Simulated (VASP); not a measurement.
InSb, 16 atoms in the cell. The typed cell holds 16 atoms: a = 8.605 Å, b = 8.605 Å, c = 8.605 Å, α = 60.00°, β = 60.00°, γ = 60.00°. 

| Item | Value |
| --- | --- |
| Program | VASP 6.6.1 |
| Task | single point |
| Functional | PBE |
| Potentials or basis | VASP PAW PBE potentials, release 64 (In_d, Sb) |
| Cutoff | 520 eV |
| k mesh | 2 × 2 × 2 |
| Occupations | fermi-dirac, width 0.02 eV |
| Spin | no spin polarisation |
| Dipole correction | no |
| Further INCAR settings | LREAL = Auto; ALGO = Normal; EDIFF = 1e-07; NBANDS = 86 |

Potentials or basis: VASP PAW PBE potentials, release 64 (In_d, Sb).

Run with:

```sh
$ cat potpaw_PBE.64/In_d/POTCAR potpaw_PBE.64/Sb/POTCAR > POTCAR
$ mpirun -np 1 vasp_std > vasp.out
```

Hardware: 1 thread of Intel(R) Xeon(R) Platinum 8375C CPU @ 2.90GHz (Ice Lake), on a shared host.

Q: Estimate the wall time of this run.

A: Wall time 21 min on 1 thread of Intel(R) Xeon(R) Platinum 8375C CPU @ 2.90GHz (Ice Lake), on a shared host, peak memory 0.67 GiB. Counts: scf iterations 17, k points 8.
